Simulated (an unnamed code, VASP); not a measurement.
SnPt3 in VASP and in the unnamed code

```
CELL_PARAMETERS angstrom
3.96000 0.00000 0.00000
0.00000 3.96000 0.00000
0.00000 0.00000 4.00000
ATOMIC_POSITIONS crystal
Sn 0.00000 0.00000 0.00000
Pt 0.00000 0.50000 0.50000
Pt 0.50000 0.00000 0.50000
Pt 0.50000 0.50000 0.00000
```

Change from the starting cell: equal xx and yy strain of -1 %.

Alike in both runs: task single point; functional LDA; k mesh 8 × 8 × 8; occupations fermi-dirac, width 0.05 eV; no spin polarisation.

|  | VASP | unnamed code |
| --- | --- | --- |
| version | VASP 6.6.1 | unnamed code |
| potentials or method | VASP PAW LDA potentials, release 64 (Sn_d, Pt), cutoff 500 eV | all-electron LAPW, scalar-relativistic |

|  | VASP | unnamed code | unnamed code less VASP |
| --- | --- | --- | --- |
| pressure (GPa) | 2.1 | 1.2 | -0.86 |
| traceless stress, the component that is largest in VASP (GPa) | -0.89 | -0.88 | +0.009 |

LDA's correlation is that of Perdew and Zunger in VASP and of Perdew and Wang (1992) in the unnamed code. The unnamed code ran all-electron here, and VASP with PAW potentials.

Spin-orbit coupling is off throughout.

Run times:

|  | VASP | unnamed code |
| --- | --- | --- |
| wall time | not given | 176 s |
| run on | 1 core | 1 thread |
| processor | Intel Xeon 8259CL | Arm Neoverse V2 |
| launch command | `mpirun -np 1 vasp_std > vasp.out` | `dft run input.yaml --threads 1 --pin off --max-ram 4096MiB --backend cpu --events-out ev --progress --plain --runs-dir out` |

Each time is that of a single run on a shared host, so it is rough. A run may also have computed things that aren't shown. The unnamed code was a development build. These times show the scale of the cost.
